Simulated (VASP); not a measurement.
# TiB (P6/mmm) in VASP: a series of runs

The runs below take TiB through single point, relaxation of cell and atoms, with PBE.

All numbers are computed with VASP 6.6.1; they aren't measurements. Logs are shortened: lines on timing, memory, paths and dates and some standing lists are left out, and cuts for length are marked.

### 1 The cell of the first run

It takes space group P6/mmm (No. 191, hexagonal). Conventional cell: a = 2.524 Å, b = 2.524 Å, c = 4.018 Å, α = 90.00°, β = 90.00°, γ = 120.00°. Ti (site symmetry 6/mmm) has 2 B at 2.01 Å and 6 Ti at 2.52 Å within 2.7 Å. B (site symmetry 6/mmm) has 2 Ti at 2.01 Å and 6 B at 2.52 Å within 2.7 Å.

The cell was generated, and may not be a known phase.

### 2 Single point, PBE

The input, INCAR:

```
PREC = Accurate ; ENCUT = 500
EDIFF = 1E-6 ; ISMEAR = 0
SIGMA = 0.1 ; LREAL = F
LASPH = T ; NELM = 120
ALGO = Normal ; ISIF = 2
LWAVE = F ; LCHARG = F
GGA = PE ; NBANDS = 14
GGA_COMPAT = F
```

The input, KPOINTS:

```
regular mesh
0
Gamma
  6 6 4
```

The input, POSCAR:

```
TiB
1.0
    2.5242076400      0.0000000000      0.0000000000
   -1.2621038200      2.1860279400      0.0000000000
    0.0000000000      0.0000000000      4.0181309000
Ti B
1 1
Direct
    0.0000000000      0.0000000000      0.5000000000
    0.0000000000      0.0000000000      0.0000000000
```

Potentials or basis: VASP PAW PBE potentials, release 64 (Ti_sv, B).

The run is started by

```sh
$ cat potpaw_PBE.64/Ti_sv/POTCAR potpaw_PBE.64/B/POTCAR > POTCAR
$ mpirun -np 1 vasp_std > vasp.out
```

OUTCAR:

```text
PREC = Accurate
   ENCUT = 500
   EDIFF = 1E-6
   ISMEAR = 0
   LREAL = F
   LASPH = T
   NELM = 120
   ISIF = 2
   GGA = PE

 ion  position               nearest neighbor table
   1  0.000  0.000  0.500-   2 2.01   2 2.01
   2  0.000  0.000  0.000-   1 2.01   1 2.01

  LATTYP: Found a hexagonal cell.
 ALAT       =     2.5242076400
 C/A-ratio  =     1.5918384987

  Lattice vectors:

 A1 = (   2.5242076400,   0.0000000000,   0.0000000000)
 A2 = (  -1.2621038200,   2.1860279400,   0.0000000000)
 A3 = (   0.0000000000,   0.0000000000,   4.0181309000)

Analysis of symmetry for initial positions (statically):
=====================================================================
 Subroutine PRICEL returns:
 Original cell was already a primitive cell.

 Routine SETGRP: Setting up the symmetry group for a
 hexagonal supercell.

 Subroutine GETGRP returns: Found 24 space group operations
 (whereof 24 operations were pure point group operations)
 out of a pool of 24 trial point group operations.

The static configuration has the point symmetry D_6h.

Analysis of symmetry for dynamics (positions and initial velocities):
=====================================================================
 Subroutine PRICEL returns:
 Original cell was already a primitive cell.

 Routine SETGRP: Setting up the symmetry group for a
 hexagonal supercell.

 Subroutine GETGRP returns: Found 24 space group operations
 (whereof 24 operations were pure point group operations)
 out of a pool of 24 trial point group operations.

The dynamic configuration has the point symmetry D_6h.

 Subroutine INISYM returns: Found 24 space group operations
 (whereof 24 operations are pure point group operations),
 and found     1 'primitive' translations

----------------------------------------------------------------------------------------

                                     Primitive cell

  volume of cell :      22.1720

  direct lattice vectors                    reciprocal lattice vectors
     2.524207640  0.000000000  0.000000000     0.396163923  0.228725347  0.000000000
    -1.262103820  2.186027940  0.000000000     0.000000000  0.457450695  0.000000000
     0.000000000  0.000000000  4.018130900     0.000000000  0.000000000  0.248871932

  length of vectors
     2.524207640  2.524207639  4.018130900     0.457450695  0.457450695  0.248871932

  position of ions in fractional coordinates (direct lattice)
     0.000000000  0.000000000  0.500000000
     0.000000000  0.000000000  0.000000000

  ion indices of the primitive-cell ions
   primitive index   ion index
                 1           1
                 2           2

----------------------------------------------------------------------------------------

 KPOINTS: regular mesh

Automatic generation of k-mesh.
 Grid dimensions read from file:
 generate k-points for:    6    6    4

 Generating k-lattice:

  Cartesian coordinates                     Fractional coordinates (reciprocal lattice)
     0.066027320  0.038120891  0.000000000     0.166666667  0.000000000  0.000000000
     0.000000000  0.076241782  0.000000000     0.000000000  0.166666667  0.000000000
     0.000000000  0.000000000  0.062217983     0.000000000  0.000000000  0.250000000

  Length of vectors
     0.076241782  0.076241782  0.062217983

  Shift w.r.t. Gamma in fractional coordinates (k-lattice)
     0.000000000  0.000000000  0.000000000

 Subroutine IBZKPT returns following result:
 ===========================================

 Found     21 irreducible k-points:

 Following reciprocal coordinates:
            Coordinates               Weight
  0.000000  0.000000  0.000000      1.000000
  0.166667  0.000000  0.000000      6.000000
  0.333333  0.000000  0.000000      6.000000
  0.500000  0.000000  0.000000      3.000000
  0.166667  0.166667  0.000000      6.000000
  0.333333  0.166667  0.000000     12.000000
[... 13 lines left out ...]
  0.333333  0.166667  0.500000     12.000000
  0.333333  0.333333  0.500000      2.000000
   k-points           NKPTS =     21   k-points in BZ     NKDIM =     21   number of bands    NBANDS=     14
   number of dos      NEDOS =    301   number of ions     NIONS =      2
   total plane-waves  NPLWV =   9720
   dimension x,y,z NGX =    18 NGY =   18 NGZ =   30
   dimension x,y,z NGXF=    36 NGYF=   36 NGZF=   60
   ions per type =               1   1
   NGX,Y,Z   is equivalent  to a cutoff of  11.85, 11.85, 12.41 a.u.
   NGXF,Y,Z  is equivalent  to a cutoff of  23.71, 23.71, 24.82 a.u.
 SYSTEM =  unknown system
   PREC   = accura    normal or accurate (medium, high low for compatibility)
   ISTART =      0    job   : 0-new  1-cont  2-samecut
   ICHARG =      2    charge: 1-file 2-atom 10-const
   ISPIN  =      1    spin polarized calculation?
   LNONCOLLINEAR =      F non collinear calculations
   LSORBIT =      F    spin-orbit coupling
   LASPH  =      T    aspherical Exc in radial PAW
[... 67 lines left out ...]
      9      10.3190      0.00000
     10      12.9230      0.00000
     11      12.9230      0.00000
     12      15.8361      0.00000
     13      16.7830      0.00000
     14      16.7830      0.00000

 k-point     2 :       0.1667    0.0000    0.0000
  band No.  band energies     occupation
      1     -47.2091      2.00000
      2     -23.5884      2.00000
      3     -23.0684      2.00000
      4     -22.7021      2.00000
      5      -1.4264      2.00000
      6       6.9172      2.00000
      7       7.1114      2.00000
      8       9.5160      0.00000
      9      11.1865      0.00000
     10      12.2708      0.00000
     11      12.6674      0.00000
     12      14.0026      0.00000
     13      15.9562      0.00000
     14      16.9503      0.00000

 k-point     3 :       0.3333    0.0000    0.0000
  band No.  band energies     occupation
      1     -47.0107      2.00000
      2     -23.9533      2.00000
      3     -23.4227      2.00000
      4     -22.8984      2.00000
      5       0.7147      2.00000
      6       7.0657      2.00000
      7       7.3398      2.00000
      8       8.0151      2.00000
      9      11.4314      0.00000
     10      12.1874      0.00000
     11      12.9725      0.00000
     12      13.1925      0.00000
     13      14.6928      0.00000
     14      16.9758      0.00000

 k-point     4 :       0.5000    0.0000    0.0000
  band No.  band energies     occupation
      1     -46.9085      2.00000
      2     -24.3758      2.00000
      3     -23.3383      2.00000
      4     -22.9943      2.00000
      5       3.5051      2.00000
      6       4.6803      2.00000
      7       6.6200      2.00000
      8       7.3721      2.00000
      9      11.2345      0.00000
     10      11.9612      0.00000
     11      13.9579      0.00000
     12      14.6537      0.00000
     13      15.2025      0.00000
     14      16.6038      0.00000

 k-point     5 :       0.1667    0.1667    0.0000
  band No.  band energies     occupation
      1     -47.0612      2.00000
      2     -23.6498      2.00000
      3     -23.4646      2.00000
      4     -22.9462      2.00000
      5       0.0230      2.00000
      6       7.3532      2.00000
      7       8.0529      2.00000
      8       8.4622      1.99152
      9      11.3635      0.00000
     10      11.8597      0.00000
     11      11.8991      0.00000
[... 225 lines left out ...]
 k-point    19 :       0.1667    0.1667    0.5000
  band No.  band energies     occupation
      1     -47.0616      2.00000
      2     -23.6464      2.00000
      3     -23.4688      2.00000
      4     -22.9446      2.00000
      5       0.9282      2.00000
      6       5.2564      2.00000
      7       8.2523      2.00000
      8       8.6659      0.80325
      9       9.5010      0.00000
     10      10.3198      0.00000
     11      13.1539      0.00000
     12      14.3052      0.00000
     13      15.9001      0.00000
     14      21.9016      0.00000

 k-point    20 :       0.3333    0.1667    0.5000
  band No.  band energies     occupation
      1     -46.9096      2.00000
      2     -24.1502      2.00000
      3     -23.3368      2.00000
      4     -23.2444      2.00000
      5       3.0149      2.00000
      6       6.6216      2.00000
      7       6.8200      2.00000
      8       7.6414      2.00000
      9       9.2313      0.00000
     10      10.5141      0.00000
     11      12.5127      0.00000
     12      14.8887      0.00000
     13      15.7497      0.00000
     14      18.8294      0.00000

 k-point    21 :       0.3333    0.3333    0.5000
  band No.  band energies     occupation
      1     -46.8584      2.00000
      2     -23.8421      2.00000
      3     -23.8421      2.00000
      4     -23.2928      2.00000
      5       5.4035      2.00000
      6       5.4035      2.00000
      7       7.1686      2.00000
      8       7.3638      2.00000
      9       9.2450      0.00000
     10       9.2450      0.00000
     11      13.1034      0.00000
     12      13.1034      0.00000
     13      17.6442      0.00000
     14      19.1445      0.00000

------------------------ aborting loop because EDIFF is reached ----------------------------------------

  FORCE on cell =-STRESS in cart. coord.  units (eV):
  Direction    XX          YY          ZZ          XY          YZ          ZX
  --------------------------------------------------------------------------------------
  -------------------------------------------------------------------------------------
  Total        2.0285093      2.0285093     10.6450154      0.0000000      0.0000000      0.0000000
  in kB      146.5827017    146.5827016    769.2225535      0.0000000      0.0000000      0.0000000
  external PRESSURE =     354.1293189 kB  Pullay stress =       0.0000000 kB

 VOLUME and BASIS-vectors are now :
 -----------------------------------------------------------------------------
  energy-cutoff  :      500.00
  volume of cell :       22.17
      direct lattice vectors                 reciprocal lattice vectors
     2.524207640  0.000000000  0.000000000     0.396163923  0.228725347  0.000000000
    -1.262103820  2.186027940  0.000000000     0.000000000  0.457450695  0.000000000
     0.000000000  0.000000000  4.018130900     0.000000000  0.000000000  0.248871932

 POSITION                                       TOTAL-FORCE (eV/Angst)
 -----------------------------------------------------------------------------------
      0.00000      0.00000      2.00907        -0.000000      0.000000      0.000000
      0.00000      0.00000      0.00000         0.000000      0.000000      0.000000
 -----------------------------------------------------------------------------------
    total drift:                                0.000000      0.000000      0.000000

  FREE ENERGIE OF THE ION-ELECTRON SYSTEM (eV)
  ---------------------------------------------------
  free  energy   TOTEN  =       -11.0892912733 eV

  energy  without entropy=      -11.0763773735  energy(sigma->0) =      -11.08283432
```

It took 7.2 s on 1 thread of Intel Xeon 8481C, shared host; peak memory 0.13 GiB.

Results:

* Free energy: -11.0893 eV
* Pressure: 35.4 GPa
* Band gap on the k mesh: zero (an odd number of electrons rules out a gap without spin polarisation)

Caveat: the k points lie up to 0.48 Å⁻¹ apart, too coarse for converged energies and pressures of a metal; an odd number of electrons without spin polarisation forces a metal; a magnetic or distorted state may lie lower.

### 3 Single point, PBE

This run uses another cell than the first one, of 13.81 Å³/atom.

The input, INCAR:

```
SYSTEM = TiB
ALGO = Normal ; EDIFF = 1E-6
ENCUT = 500 ; GGA = PE
GGA_COMPAT = .False. ; ISIF = 2
ISMEAR = 0 ; LASPH = .True.
LCHARG = .False. ; LREAL = .False.
LWAVE = .False. ; NBANDS = 14
NELM = 120 ; PREC = Accurate
SIGMA = 0.1
```

The input, KPOINTS:

```
k-points
0
Gamma
  24 24 12
  0 0 0
```

The input, POSCAR:

```
TiB
1.0
    2.6602189638      0.0000000000      0.0000000000
   -1.3301094819      2.3038172023      0.0000000000
    0.0000000000      0.0000000000      4.5053027604
Ti B
1 1
Direct
    0.0000000000      0.0000000000      0.5000000000
    0.0000000000      0.0000000000      0.0000000000
```

Potentials or basis: VASP PAW PBE potentials, release 64 (Ti_sv, B).

The run is started by

```sh
$ cat potpaw_PBE.64/Ti_sv/POTCAR potpaw_PBE.64/B/POTCAR > POTCAR
$ mpirun -np 1 vasp_std > vasp.out
```

Run time: 99 s. Hardware: 1 thread of Intel Xeon (Emerald Rapids), shared host; peak memory 0.27 GiB.

The run converged. Its results:

```
Free energy            : -11.7413 eV
Pressure               : -0.3 GPa
Band gap on the k mesh : zero (an odd number of electrons rules out a gap without spin polarisation)
```

Stress tensor (GPa, compression positive):
```
-0.32  0.00  0.00
 0.00 -0.32  0.00
 0.00  0.00 -0.22
```

Levels at points of the mesh, in eV from the Fermi level:
```tsv
k point	band 4	band 5	band 6	band 7	band 8	band 9	band 10	band 11
(0.00, 0.00, 0.00)	-32.04	-9.41	-2.75	-2.02	1.32	1.32	3.61	3.61
(0.50, 0.00, 0.00)	-32.30	-4.41	-2.87	-1.76	-0.81	1.93	2.87	4.80
(0.00, 0.00, 0.50)	-32.04	-8.51	-5.13	-1.92	1.33	1.33	3.32	3.32
(0.50, 0.00, 0.50)	-32.30	-3.81	-3.11	-2.15	-0.93	2.24	2.25	3.03
```

Caveat: an odd number of electrons without spin polarisation forces a metal; a magnetic or distorted state may lie lower.

### 4 Relaxation of cell and atoms, PBE

The input, INCAR:

```
ALGO = Normal
EDIFF = 1E-7
EDIFFG = -0.04
ENCUT = 500
GGA = PE
GGA_COMPAT = False
IBRION = 2
ISIF = 3
ISMEAR = 0
LASPH = True
LCHARG = False
LREAL = False
LWAVE = False
NELM = 120
NELMIN = 4
NSW = 90
PREC = Accurate
SIGMA = 0.1
```

The input, KPOINTS:

```
k-points
0
Gamma
  6 6 4
```

The input, POSCAR:

```
TiB
1.0
    2.5242076400      0.0000000000      0.0000000000
   -1.2621038200      2.1860279400      0.0000000000
    0.0000000000      0.0000000000      4.0181309000
Ti B
1 1
Direct
    0.0000000000      0.0000000000      0.5000000000
    0.0000000000      0.0000000000      0.0000000000
```

The run is started by

```sh
$ cat potpaw_PBE.64/Ti_sv/POTCAR potpaw_PBE.64/B/POTCAR > POTCAR
$ mpirun -np 1 vasp_std > vasp.out
```

Run time: 53 s. Hardware: 1 thread of Intel Xeon 8481C, shared host; peak memory 0.14 GiB.

It converged, with:

* Free energy: -11.7504 eV
* Relaxed volume: 13.70 Å³/atom
* Relaxed cell: a = 2.654 Å, b = 2.654 Å, c = 4.491 Å, α = 90.00°, β = 90.00°, γ = 120.00°
* Space group after relaxing (to 0.1 Å): P6/mmm (No. 191)
* Energy gained by relaxing: 330.6 meV/atom
* Ionic steps: 9
* Pressure after relaxing: 0.2 GPa
* Band gap on the k mesh: zero (an odd number of electrons rules out a gap without spin polarisation)

Stress tensor (GPa, compression positive):
```
0.05 0.00 0.00
0.00 0.05 0.00
0.00 0.00 0.44
```

Step by step:
```tsv
step	energy change (eV)	largest force (eV/Å)	pressure (GPa)	volume (Å³)
1	0.0000	0.0000	35.41	22.17
2	-0.2761	0.0000	-11.17	30.66
3	-0.6320	0.0000	2.55	26.37
4	-0.6324	0.0000	3.08	26.27
5	-0.6323	0.0000	3.52	26.18
6	-0.6602	0.0000	0.36	27.26
7	-0.6611	0.0000	-0.27	27.50
8	-0.6611	0.0000	-0.21	27.48
9	-0.6611	0.0000	0.18	27.40
```

Final structure:
```xyz
2
Lattice="2.6541 0.0000 0.0000 -1.3271 2.2985 0.0000 0.0000 0.0000 4.4910" Properties=species:S:1:pos:R:3 pbc="T T T"
Ti    1.3271    2.2985    2.2455
B     0.0000    0.0000    0.0000
```

Levels at points of the mesh, in eV from the Fermi level:
```
           k point  band 5  band 6  band 7  band 8  band 9  band 10
(0.00, 0.00, 0.00)   -9.52   -2.70   -2.09    1.41    1.41     3.67
(0.50, 0.00, 0.00)   -4.48   -2.97   -1.71   -0.81    1.87     2.92
(0.00, 0.00, 0.50)   -8.62   -5.15   -1.92    1.42    1.42     3.37
(0.50, 0.00, 0.50)   -3.90   -3.18   -2.12   -0.97    2.26     2.27
```

Caveat: the k points lie up to 0.46 Å⁻¹ apart in the final cell, too coarse for converged energies and pressures of a metal; the volume moved by over 15 % at a fixed basis, so the end points are rough; an odd number of electrons without spin polarisation forces a metal; a magnetic or distorted state may lie lower.

### 5 Single point, PBE, collinear spin

This run uses another cell than the first one, of 13.81 Å³/atom.

The input, INCAR:

```
SYSTEM = TiB
ALGO     = Normal         ! electronic algorithm
EDIFF    = 1E-6           ! SCF threshold, eV
ENCUT    = 500            ! plane-wave cutoff, eV
GGA      = PE             ! functional
GGA_COMPAT= .False.      
ISIF     = 2              ! what is computed and relaxed
ISMEAR   = 0              ! smearing method
ISPIN    = 2              ! spin polarisation
LASPH    = .True.         ! aspherical terms in the spheres
LCHARG   = .True.         ! write CHGCAR
LELF     = .True.         ! ELF
LMAXMIX  = 4              ! l up to which the mixer works
LORBIT   = 11             ! projections on sites
LREAL    = .False.        ! projectors in reciprocal space
LVHAR    = .True.       
LWAVE    = .False.        ! write WAVECAR
MAGMOM   = 1 0            ! initial moments
NBANDS   = 18             ! bands
NELM     = 200            ! most SCF steps
PREC     = Accurate       ! precision mode
SIGMA    = 0.1            ! smearing width, eV
```

The input, KPOINTS:

```
k-points
0
Gamma
  6 6 4
  0 0 0
```

The input, POSCAR:

```
TiB
1.0
    2.6612812412      0.0000000000      0.0000000000
   -1.3306406206      2.3047371615      0.0000000000
    0.0000000000      0.0000000000      4.5018462882
Ti B
1 1
Direct
    0.0000000000      0.0000000000      0.5000000000
    0.0000000000      0.0000000000      0.0000000000
```

The run is started by

```sh
$ cat potpaw_PBE.64/Ti_sv/POTCAR potpaw_PBE.64/B/POTCAR > POTCAR
$ mpirun -np 1 vasp_std > vasp.out
```

Run time: 24 s. Hardware: 1 thread of Intel Xeon 8481C, shared host; peak memory 0.16 GiB.

The run converged. Its results:

| Property | Result |
| --- | --- |
| Free energy | -11.7598 eV |
| Pressure | -0.3 GPa |
| Net moment | 0.07 μB per cell |
| Site moments | Ti +0.04; B +0.01 μB |
| Valence electrons inside the program's atomic spheres | Ti 10.48; B 1.51 |

Levels at points of the mesh, in eV from the Fermi level:
Spin up:
```
           k point  band 6  band 7  band 8  band 9  band 10  band 11
(0.00, 0.00, 0.00)   -2.73   -2.09    1.37    1.37     3.62     3.62
(0.50, 0.00, 0.00)   -2.94   -1.73   -0.81    1.85     2.88     4.84
(0.00, 0.00, 0.50)   -5.17   -1.92    1.37    1.37     3.32     3.32
(0.50, 0.00, 0.50)   -3.20   -2.13   -0.97    2.24     2.24     3.02
```
Spin down:
```csv
k point,band 5,band 6,band 7,band 8,band 9,band 10
"(0.00, 0.00, 0.00)",-9.46,-2.68,-2.06,1.42,1.42,3.65
"(0.50, 0.00, 0.00)",-4.46,-2.92,-1.67,-0.77,1.88,2.91
"(0.00, 0.00, 0.50)",-8.57,-5.12,-1.88,1.43,1.43,3.35
"(0.50, 0.00, 0.50)",-3.85,-3.18,-2.08,-0.94,2.27,2.27
```

Caveat: the k points lie up to 0.45 Å⁻¹ apart.

### 6 The runs side by side

```tsv
task	spin	cell	k mesh	gap on the mesh (eV)	pressure (GPa)
single point	off	a = 2.524, b = 2.524, c = 4.018 Å, angles 90.0, 90.0, 120.0°, 2 atoms	6 × 6 × 4	none	35.4
single point	off	a = 2.660, b = 2.660, c = 4.505 Å, angles 90.0, 90.0, 120.0°, 2 atoms	24 × 24 × 12	none	-0.3
relaxation of cell and atoms	off	relaxed from a = 2.524, b = 2.524, c = 4.018 Å, angles 90.0, 90.0, 120.0°, 2 atoms	6 × 6 × 4	none	0.2
single point	collinear	a = 2.661, b = 2.661, c = 4.502 Å, angles 90.0, 90.0, 120.0°, 2 atoms	6 × 6 × 4	none	-0.3
```

Alike in all rows: level PBE; potentials or basis VASP PAW PBE potentials, release 64 (Ti_sv, B); cutoff (eV) 500; smearing gaussian 0.1 eV.

Caveats: some runs use coarse meshes; an odd number of electrons without spin polarisation forces a metal (at least some runs); a magnetic or distorted state may lie lower (at least some runs); the volume moved by over 15 % at a fixed basis, so the end points are rough (at least some runs).

Absolute energies hang on the potentials; compare differences alone.
